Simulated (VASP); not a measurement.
Input of a VASP 6.6.1 run:

The input INCAR:

```
PREC = Accurate
ENCUT = 500
EDIFF = 1E-6
ISMEAR = -1
SIGMA = 0.05
LREAL = False
LASPH = True
NELM = 120
ALGO = Normal
ISIF = 2
LWAVE = False
LCHARG = False
GGA = CA
NBANDS = 16
GGA_COMPAT = False
```

File KPOINTS:

```
regular mesh
0
Gamma
  9 9 9
```

File POSCAR:

```
SiRu
1.0
    2.8565946303      0.0000000000      0.0000000000
    0.0000000000      2.8565946303      0.0000000000
    0.0000000000      0.0000000000      2.8565946303
Ru Si
1 1
Direct
    0.0000000000      0.0000000000      0.0000000000
    0.5000000000      0.5000000000      0.5000000000
```

Potentials or basis: VASP PAW LDA potentials, release 64 (Ru_pv, Si).

The run is started by

```bash
$ cat potpaw_LDA.64/Ru_pv/POTCAR potpaw_LDA.64/Si/POTCAR > POTCAR
$ mpirun -np 1 vasp_std > vasp.out
```

Q: What does it give for the band gap on the k mesh?

A: Zero (band 9 reaches 14.70 eV, above the bottom of band 10 at 14.44 eV).

Q: What does it give for the pressure?

A: 13.4 GPa.

The LDA single point behind this (2 atoms in its input) took 16 s on one MPI rank of AMD EPYC 7R43 (Zen 3). The host was shared, so the time is rough.
